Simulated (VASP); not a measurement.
# HgTe (F-43m) in VASP: relaxation of cell and atoms with PBE

Aim: the relaxation of cell and atoms of HgTe with PBE.

Everything below comes from runs of VASP 6.6.1. Logs are shortened: lines on timing, memory, paths and dates and some standing lists are left out, and cuts for length are marked.

## (1) The cell of the first run

The structure is cubic, space group F-43m (No. 216). Conventional cell: a = 6.429 Å, b = 6.429 Å, c = 6.429 Å, α = 90.00°, β = 90.00°, γ = 90.00°. Within 3.7 Å of Hg (site symmetry -43m) lie 4 Te at 2.78 Å. Within 3.7 Å of Te (site symmetry -43m) lie 4 Hg at 2.78 Å.

## (2) Relaxation of cell and atoms, PBE

Contents of INCAR:

```
PREC = Accurate
ENCUT = 500
EDIFF = 1E-7
ISMEAR = 0
SIGMA = 0.1
LREAL = F
LASPH = T
NELM = 120
ALGO = Normal
ISIF = 3
LWAVE = F
LCHARG = F
GGA = PE
IBRION = 2
NSW = 100
EDIFFG = -0.005
GGA_COMPAT = F
NELMIN = 4
```

Contents of KPOINTS:

```
regular mesh
0
Gamma
  12 12 12
```

Contents of POSCAR:

```
HgTe
1.0
    0.0000000000      3.2145000000      3.2145000000
    3.2145000000      0.0000000000      3.2145000000
    3.2145000000      3.2145000000      0.0000000000
Hg Te
1 1
Direct
    0.0000000000      0.0000000000      0.0000000000
    0.2500000000      0.2500000000      0.2500000000
```

Potentials or basis: VASP PAW PBE potentials, release 64 (Hg, Te).

Command:

```
$ cat potpaw_PBE.64/Hg/POTCAR potpaw_PBE.64/Te/POTCAR > POTCAR
$ mpirun -np 1 vasp_std > vasp.out
```

OUTCAR:

```text
PREC = Accurate
   ENCUT = 500
   EDIFF = 1E-7
   ISMEAR = 0
   LREAL = F
   LASPH = T
   NELM = 120
   ISIF = 3
   GGA = PE
   IBRION = 2
   NSW = 100
   EDIFFG = -0.005
   NELMIN = 4

 ion  position               nearest neighbor table
   1  0.000  0.000  0.000-   2 2.78   2 2.78   2 2.78   2 2.78
   2  0.250  0.250  0.250-   1 2.78   1 2.78   1 2.78   1 2.78

  LATTYP: Found a face centered cubic cell.
 ALAT       =     6.4290000000

  Lattice vectors:

 A1 = (   0.0000000000,   3.2145000000,   3.2145000000)
 A2 = (   3.2145000000,   0.0000000000,   3.2145000000)
 A3 = (   3.2145000000,   3.2145000000,   0.0000000000)

Analysis of symmetry for initial positions (statically):
=====================================================================
 Subroutine PRICEL returns:
 Original cell was already a primitive cell.

 Routine SETGRP: Setting up the symmetry group for a
 face centered cubic supercell.

 Subroutine GETGRP returns: Found 24 space group operations
 (whereof 24 operations were pure point group operations)
 out of a pool of 48 trial point group operations.

The static configuration has the point symmetry T_d .

Analysis of symmetry for dynamics (positions and initial velocities):
=====================================================================
 Subroutine PRICEL returns:
 Original cell was already a primitive cell.

 Routine SETGRP: Setting up the symmetry group for a
 face centered cubic supercell.

 Subroutine GETGRP returns: Found 24 space group operations
 (whereof 24 operations were pure point group operations)
 out of a pool of 48 trial point group operations.

The dynamic configuration has the point symmetry T_d .

 Subroutine INISYM returns: Found 24 space group operations
 (whereof 24 operations are pure point group operations),
 and found     1 'primitive' translations

----------------------------------------------------------------------------------------

                                     Primitive cell

  volume of cell :      66.4309

  direct lattice vectors                    reciprocal lattice vectors
     0.000000000  3.214500000  3.214500000    -0.155545186  0.155545186  0.155545186
     3.214500000  0.000000000  3.214500000     0.155545186 -0.155545186  0.155545186
     3.214500000  3.214500000  0.000000000     0.155545186  0.155545186 -0.155545186

  length of vectors
     4.545989496  4.545989496  4.545989496     0.269412165  0.269412165  0.269412165
[... 103 lines left out ...]
  Fermi-wavevector in a.u.,A,eV,Ry     =   1.059357  2.001894 15.268958  1.122237
  Thomas-Fermi vector in A             =   2.194699
   LORBIT       =      0    0 simple, 1 ext, 2 COOP (PROOUT), +10 PAW based schemes
   GGA     = PE    functional components
   LHFCALC =     F    Hartree Fock is set to
   AEXX    =    0.0000 exact exchange contribution
   IVDW    =     0    specifies the selected vdW correction
   LEPSILON=     F    determine dielectric tensor
   LRPA    =     F    only Hartree local field effects (RPA)
 conjugate gradient relaxation of ions
 non-spin polarized calculation
 Gauss-broadening in eV      SIGMA  =   0.10
  energy-cutoff  :      500.00
  volume of cell :       66.43
 maximum number of plane-waves:      1713
 NGX is ok and might be reduce to    36

--------------------------------------- Ionic step        1  -------------------------------------------

 number of electron      18.0000000 magnetization

 Free energy of the ion-electron system (eV)
  ---------------------------------------------------
  ext. energy  EPLUGINS =         0.00000000
  ---------------------------------------------------
  free energy    TOTEN  =        -3.55712571 eV

  energy without entropy =       -3.55697396  energy(sigma->0) =       -3.55704983

------------------------ aborting loop because EDIFF is reached ----------------------------------------

  FORCE on cell =-STRESS in cart. coord.  units (eV):
  Direction    XX          YY          ZZ          XY          YZ          ZX
  --------------------------------------------------------------------------------------
  -------------------------------------------------------------------------------------
  Total        1.9132690      1.9132690      1.9132690      0.0000000     -0.0000000      0.0000000
  in kB       46.1441158     46.1441158     46.1441158      0.0000000     -0.0000000      0.0000000
  external PRESSURE =      46.1441158 kB  Pullay stress =       0.0000000 kB
[... 131 lines left out ...]
--------------------------------------- Ionic step        5  -------------------------------------------

 number of electron      17.9999998 magnetization

 Free energy of the ion-electron system (eV)
  ---------------------------------------------------
  ext. energy  EPLUGINS =         0.00000000
  ---------------------------------------------------
  free energy    TOTEN  =        -3.65081749 eV

  energy without entropy =       -3.65065288  energy(sigma->0) =       -3.65073519

 E-fermi :   2.2895     XC(G=0):  -8.3500

 val. band max:        2.2176723030   @ k =   0.0000   0.0000   0.0000
 cond. band min:       2.5690111140   @ k =   0.0833   0.0000   0.0000
 fundamental gap:      0.3513388110
 Fermi energy:         2.2894896616

 k-point     1 :       0.0000    0.0000    0.0000
  band No.  band energies     occupation
      1      -9.1852      2.00000
      2      -4.6648      2.00000
      3      -4.6648      2.00000
      4      -4.6648      2.00000
      5      -4.2345      2.00000
      6      -4.2345      2.00000
      7       1.2904      2.00000
      8       2.2177      1.69020
      9       2.2177      1.69020
     10       2.2177      1.69020
     11       6.5935      0.00000
     12       6.5935      0.00000
     13       6.5935      0.00000
[... 354 lines left out ...]
  band No.  band energies     occupation
      1      -8.6695      2.00000
      2      -4.5419      2.00000
      3      -4.5264      2.00000
      4      -4.2449      2.00000
      5      -4.2250      2.00000
      6      -3.9588      2.00000
      7      -2.6331      2.00000
      8       0.3761      2.00000
      9       1.1872      2.00000
     10       3.9342      0.00000
     11       6.9052      0.00000
     12       7.8383      0.00000
     13       8.7333      0.00000

 [... further k-points ...]

------------------------ aborting loop because EDIFF is reached ----------------------------------------

  FORCE on cell =-STRESS in cart. coord.  units (eV):
  Direction    XX          YY          ZZ          XY          YZ          ZX
  --------------------------------------------------------------------------------------
  -------------------------------------------------------------------------------------
  Total        0.0013601      0.0013601      0.0013601      0.0000000      0.0000000     -0.0000000
  in kB        0.0295770      0.0295770      0.0295770      0.0000000      0.0000000     -0.0000000
  external PRESSURE =       0.0295770 kB  Pullay stress =       0.0000000 kB
[... 17 lines left out ...]
  FREE ENERGIE OF THE ION-ELECTRON SYSTEM (eV)
  ---------------------------------------------------
  free  energy   TOTEN  =        -3.6508174920 eV

  energy  without entropy=       -3.6506528809  energy(sigma->0) =       -3.65073519

 reached required accuracy - stopping structural energy minimisation
```

OSZICAR:

```text
N       E                     dE             d eps       ncg     rms          rms(c)
DAV:   1     0.105584701976E+03    0.10558E+03   -0.80347E+03  1896   0.116E+03
DAV:   2     0.381829751717E+00   -0.10520E+03   -0.99943E+02  2092   0.263E+02
DAV:   3    -0.373160659662E+01   -0.41134E+01   -0.40995E+01  2277   0.543E+01
[... 52 lines left out ...]
DAV:   3    -0.365081996258E+01    0.29534E-04   -0.85515E-05  1947   0.894E-02    0.430E-02
DAV:   4    -0.365081727270E+01    0.26899E-05   -0.96078E-06  1997   0.244E-02    0.710E-03
DAV:   5    -0.365081729018E+01   -0.17483E-07   -0.15693E-06  2066   0.154E-02    0.631E-03
DAV:   6    -0.365081753161E+01   -0.24143E-06   -0.29160E-07  1970   0.549E-03    0.204E-03
DAV:   7    -0.365081749203E+01    0.39583E-07   -0.84991E-08   956   0.375E-03
   5 F= -.36508175E+01 E0= -.36507352E+01  d E =-.152267E-04
```

Wall time 5.7 min (1 thread of Intel Xeon 8481C, shared host); peak memory 0.26 GiB.

What came out:

```
Free energy                           : -3.6508 eV
Relaxed volume                        : 36.84 Å³/atom
Relaxed cell                          : a = 4.706 Å, b = 4.706 Å, c = 4.706 Å, α = 60.00°, β = 60.00°, γ = 60.00°
Space group after relaxing (to 0.1 Å) : F-43m (No. 216)
Energy gained by relaxing             : 46.8 meV/atom
Ionic steps                           : 5
Pressure after relaxing               : 0.0 GPa
Band gap on the k mesh                : zero (filled and empty bands touch)
```

Step by step:
| step | energy change (eV) | largest force (eV/Å) | pressure (GPa) | volume (Å³) |
| --- | --- | --- | --- | --- |
| 1 | 0.0000 | 0.0000 | 4.61 | 66.43 |
| 2 | -0.0860 | 0.0000 | -0.99 | 76.06 |
| 3 | -0.0937 | 0.0000 | 0.02 | 73.63 |
| 4 | -0.0937 | 0.0000 | -0.04 | 73.78 |
| 5 | -0.0937 | 0.0000 | 0.00 | 73.67 |

Final structure:
```cif
data_structure
_symmetry_space_group_name_H-M 'P 1'
_symmetry_Int_Tables_number 1
_cell_length_a 4.7056
_cell_length_b 4.7056
_cell_length_c 4.7056
_cell_angle_alpha 60.000
_cell_angle_beta 60.000
_cell_angle_gamma 60.000
_cell_volume 73.67
loop_
_atom_site_label
_atom_site_type_symbol
_atom_site_fract_x
_atom_site_fract_y
_atom_site_fract_z
_atom_site_occupancy
Hg1 Hg 0.00000 0.00000 0.00000 1
Te1 Te 0.25000 0.25000 0.25000 1
```

Caveat: semilocal functionals underestimate gaps, and a narrow one can read as zero; spin-orbit coupling is left out, which moves the levels of the heavy elements. Zero-point motion and thermal expansion aren't in these numbers.

The gap in the log of VASP goes by the Fermi energy; the results here count the filled bands.